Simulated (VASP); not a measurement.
# In2SbN3 (P-3m1) in VASP: relaxation of cell and atoms with PBE

Aim: the relaxation of cell and atoms of In2SbN3 with PBE.

Program: VASP 6.6.1. These are calculated values, not measurements. Logs are shortened: lines on timing, memory, paths and dates and some standing lists are left out, and cuts for length are marked.

### 1 The cell of the first run

It takes space group P-3m1 (No. 164, trigonal). Conventional cell: a = 5.473 Å, b = 5.473 Å, c = 4.536 Å, α = 90.00°, β = 90.00°, γ = 120.00°. Within 2.8 Å of In (site symmetry 3m) lie 3 N at 2.12 Å. Within 4.3 Å of Sb (site symmetry -3m) lie 6 In at 3.27 Å and 12 N at 3.55 Å. Within 2.8 Å of N (site symmetry 2/m) lie 2 In at 2.12 Å and 4 N at 2.74 Å.

The cell was generated, and may not be a known phase.

### 2 Relaxation of cell and atoms, PBE

Input file INCAR:

```
ALGO     = Normal         # electronic algorithm
EDIFF    = 1E-7           # SCF threshold, eV
EDIFFG   = -0.08          # ionic threshold
ENCUT    = 600            # plane-wave cutoff, eV
GGA      = PE             # functional
GGA_COMPAT= False        
IBRION   = 2              # ionic algorithm
ISIF     = 3              # what is computed and relaxed
ISMEAR   = 0              # smearing method
LASPH    = True           # aspherical terms in the spheres
LCHARG   = False          # write CHGCAR
LREAL    = False          # projectors in reciprocal space
LWAVE    = False          # write WAVECAR
NELM     = 120            # most SCF steps
NELMIN   = 4            
NSW      = 36             # ionic steps
PREC     = Accurate       # precision mode
SIGMA    = 0.15           # smearing width, eV
```

Input file KPOINTS:

```
k-points
0
Gamma
  3 3 3
```

Input file POSCAR:

```
In2SbN3
1.0
    5.4734306800      0.0000000000      0.0000000000
   -2.7367153400      4.7401300200      0.0000000000
    0.0000000000      0.0000000000      4.5357754900
In Sb N
2 1 3
Direct
    0.6666666700      0.3333333300      0.3120999900
    0.3333333300      0.6666666700      0.6879000100
    0.0000000000      0.0000000000      0.5000000000
    0.5000000000      0.0000000000      0.0000000000
    0.0000000000      0.5000000000      0.0000000000
    0.5000000000      0.5000000000      0.0000000000
```

Potentials or basis: VASP PAW PBE potentials, release 64 (In_d, Sb, N).

On the command line:

```console
$ cat potpaw_PBE.64/In_d/POTCAR potpaw_PBE.64/Sb/POTCAR potpaw_PBE.64/N/POTCAR > POTCAR
$ mpirun -np 1 vasp_std > vasp.out
```

OUTCAR:

```text
EDIFF = 1E-7
   EDIFFG = -0.08
   ENCUT = 600
   GGA = PE
   IBRION = 2
   ISIF = 3
   ISMEAR = 0
   LASPH = True
   LREAL = False
   NELM = 120
   NELMIN = 4
   NSW = 36
   PREC = Accurate

 ion  position               nearest neighbor table
   1  0.667  0.333  0.312-   5 2.12   4 2.12   6 2.12   3 3.27   3 3.27   3 3.27   2 3.59   2 3.59
                             2 3.59
   2  0.333  0.667  0.688-   5 2.12   4 2.12   6 2.12   3 3.27   3 3.27   3 3.27   1 3.59   1 3.59
                             1 3.59
   3  0.000  0.000  0.500-   1 3.27   2 3.27   1 3.27   2 3.27   1 3.27   2 3.27
   4  0.500  0.000  0.000-   1 2.12   2 2.12
   5  0.000  0.500  0.000-   1 2.12   2 2.12
   6  0.500  0.500  0.000-   1 2.12   2 2.12

  LATTYP: Found a hexagonal cell.
 ALAT       =     5.4734306800
 C/A-ratio  =     0.8286896748

  Lattice vectors:

 A1 = (   5.4734306800,   0.0000000000,   0.0000000000)
 A2 = (  -2.7367153400,   4.7401300200,   0.0000000000)
 A3 = (   0.0000000000,   0.0000000000,   4.5357754900)

Analysis of symmetry for initial positions (statically):
=====================================================================
 Subroutine PRICEL returns:
 Original cell was already a primitive cell.

 Routine SETGRP: Setting up the symmetry group for a
 hexagonal supercell.

 Subroutine GETGRP returns: Found 12 space group operations
 (whereof 12 operations were pure point group operations)
 out of a pool of 24 trial point group operations.

The static configuration has the point symmetry D_3d.

Analysis of symmetry for dynamics (positions and initial velocities):
=====================================================================
 Subroutine PRICEL returns:
 Original cell was already a primitive cell.

 Routine SETGRP: Setting up the symmetry group for a
 hexagonal supercell.

 Subroutine GETGRP returns: Found 12 space group operations
 (whereof 12 operations were pure point group operations)
 out of a pool of 24 trial point group operations.

The dynamic configuration has the point symmetry D_3d.

 Subroutine INISYM returns: Found 12 space group operations
 (whereof 12 operations are pure point group operations),
 and found     1 'primitive' translations

----------------------------------------------------------------------------------------

                                     Primitive cell

[... 72 lines left out ...]
   ISTART =      0    job   : 0-new  1-cont  2-samecut
   ICHARG =      2    charge: 1-file 2-atom 10-const
   ISPIN  =      1    spin polarized calculation?
   LNONCOLLINEAR =      F non collinear calculations
   LSORBIT =      F    spin-orbit coupling
   LASPH  =      T    aspherical Exc in radial PAW
   ENCUT  =  600.0 eV  44.10 Ry    6.64 a.u.  10.93 10.93  9.06*2*pi/ulx,y,z
   NELM   =    120;   NELMIN=  4; NELMDL= -5     # of ELM steps
   EDIFF  = 0.1E-06   stopping-criterion for ELM
   LREAL  =      F    real-space projection
   EDIFFG = -.8E-01   stopping-criterion for IOM
   NSW    =     36    number of steps for IOM
   IBRION =      2    ionic relax: 0-MD 1-quasi-New 2-CG
   NFREE  =      1    steps in history (QN), initial steepest desc. (CG)
   ISIF   =      3    stress and relaxation
   ISYM   =      2    0-nonsym 1-usesym 2-fastsym
   POTIM  = 0.5000    time-step for ionic-motion
   TEBEG  =    0.0;   TEEND  =   0.0 temperature during run
   PSTRESS=    0.0 pullay stress
   NELECT =      46.0000    total number of electrons
   NUPDOWN=      -1.0000    fix difference up-down
   EMIN   =  10.00;   EMAX   =-10.00  energy-range for DOS
   EFERMI =   0.00;   METHOD = LEGACY
   ISMEAR =     0;   SIGMA  =   0.15  broadening in eV -4-tet -1-fermi 0-gaus
   EFERMI_NEDOS =   21; number of points for ismear=-14 and -15
   IALGO  =     38    algorithm
   IMIX   =      4    mixing-type and parameters
     AMIX     =   0.40;   BMIX     =  1.00
     AMIX_MAG =   1.60;   BMIX_MAG =  1.00
  volume/ion in A,a.u.               =      19.61       132.36
  Fermi-wavevector in a.u.,A,eV,Ry     =   1.196999  2.261999 19.494503  1.432806
  Thomas-Fermi vector in A             =   2.332925
   LORBIT       =      0    0 simple, 1 ext, 2 COOP (PROOUT), +10 PAW based schemes
   GGA     = PE    functional components
   LHFCALC =     F    Hartree Fock is set to
   AEXX    =    0.0000 exact exchange contribution
   IVDW    =     0    specifies the selected vdW correction
   LEPSILON=     F    determine dielectric tensor
   LRPA    =     F    only Hartree local field effects (RPA)
 conjugate gradient relaxation of ions
 non-spin polarized calculation
 Gauss-broadening in eV      SIGMA  =   0.15
  energy-cutoff  :      600.00
  volume of cell :      117.68
 maximum number of plane-waves:      3948
 NGX is ok and might be reduce to    48
   NGX = 21   NGY = 21   NGZ = 19

--------------------------------------- Ionic step        1  -------------------------------------------

 number of electron      45.9999998 magnetization

 Free energy of the ion-electron system (eV)
  ---------------------------------------------------
  ext. energy  EPLUGINS =         0.00000000
  ---------------------------------------------------
  free energy    TOTEN  =       -22.60708456 eV

  energy without entropy =      -22.54575447  energy(sigma->0) =      -22.57641951

------------------------ aborting loop because EDIFF is reached ----------------------------------------

  FORCE on cell =-STRESS in cart. coord.  units (eV):
  Direction    XX          YY          ZZ          XY          YZ          ZX
  --------------------------------------------------------------------------------------
  -------------------------------------------------------------------------------------
  Total        0.2992921      0.2992921     -2.7847862      0.0000000      0.0000000      0.0000000
  in kB        4.0747820      4.0747820    -37.9141223      0.0000000      0.0000000      0.0000000
  external PRESSURE =      -9.9215194 kB  Pullay stress =       0.0000000 kB
[... 538 lines left out ...]
     26      13.5083      0.00485
     27      19.3072      0.00000

[... ionic steps 4 to 24 ...]

--------------------------------------- Ionic step       25  -------------------------------------------

 number of electron      46.0000007 magnetization

------------------------ aborting loop because EDIFF is reached ----------------------------------------
[... 75 lines left out ...]
--------------------------------------- Ionic step       27  -------------------------------------------

 number of electron      46.0000003 magnetization

 Free energy of the ion-electron system (eV)
  ---------------------------------------------------
  ext. energy  EPLUGINS =         0.00000000
  ---------------------------------------------------
  free energy    TOTEN  =       -26.93242296 eV

  energy without entropy =      -26.85312014  energy(sigma->0) =      -26.89277155

 E-fermi :   7.2105     XC(G=0): -11.0003

 val. band max:        7.1593367898   @ k =   0.0000   0.0000   0.3333
 cond. band min:       7.2617544604   @ k =   0.0000   0.3333   0.3333
 fundamental gap:      0.1024176706
 Fermi energy:         7.2105479739
[... 241 lines left out ...]
  FREE ENERGIE OF THE ION-ELECTRON SYSTEM (eV)
  ---------------------------------------------------
  free  energy   TOTEN  =       -26.9324229566 eV

  energy  without entropy=      -26.8531201399  energy(sigma->0) =      -26.89277155

 reached required accuracy - stopping structural energy minimisation
```

Wall time 13 min (1 thread of Intel Xeon 8481C, shared host); peak memory 0.31 GiB.

Results:

```
Free energy                           : -26.9324 eV
Relaxed volume                        : 15.59 Å³/atom
Relaxed cell                          : a = 5.971 Å, b = 5.971 Å, c = 3.029 Å, α = 90.00°, β = 90.00°, γ = 120.00°
Space group after relaxing (to 0.1 Å) : P6/mmm (No. 191)
Pressure after relaxing               : 0.3 GPa
Largest force after relaxing          : 0.052 eV/Å
Band gap on the k mesh                : zero (bands 23 and 24 overlap by 0.04 eV)
```

Forces on the atoms (eV/Å):
```
In   0.000  0.000  0.052
In   0.000  0.000 -0.052
Sb   0.000  0.000  0.000
N    0.000  0.000  0.000
N    0.000  0.000  0.000
N    0.000  0.000  0.000
```

Final structure:
```
In Sb N
1.0
     5.97120    0.00000    0.00000
    -2.98560    5.17121    0.00000
     0.00000    0.00000    3.02910
In Sb N
2 1 3
Direct
  0.66667 0.33333 0.49768
  0.33333 0.66667 0.50232
  0.00000 0.00000 0.50000
  0.50000 0.00000 0.00000
  0.00000 0.50000 0.00000
  0.50000 0.50000 0.00000
```

Levels at points of the mesh, in eV from the Fermi level:
| k point | band 21 | band 22 | band 23 | band 24 | band 25 | band 26 |
| --- | --- | --- | --- | --- | --- | --- |
| (0.00, 0.00, 0.00) | -0.25 | 0.09 | 0.09 | 1.06 | 1.91 | 1.91 |

Caveat: the k points lie up to 0.69 Å⁻¹ apart in the final cell; the volume moved by over 15 % at a fixed basis, so the end points are rough; semilocal functionals underestimate gaps, and a narrow one can read as zero; spin-orbit coupling is left out, which moves the levels of the heavy elements; the relaxation stopped at a loose force limit of 0.08 eV/Å, so its end isn't a converged minimum.

The gap in the log of VASP goes by the Fermi energy; the results here count the filled bands.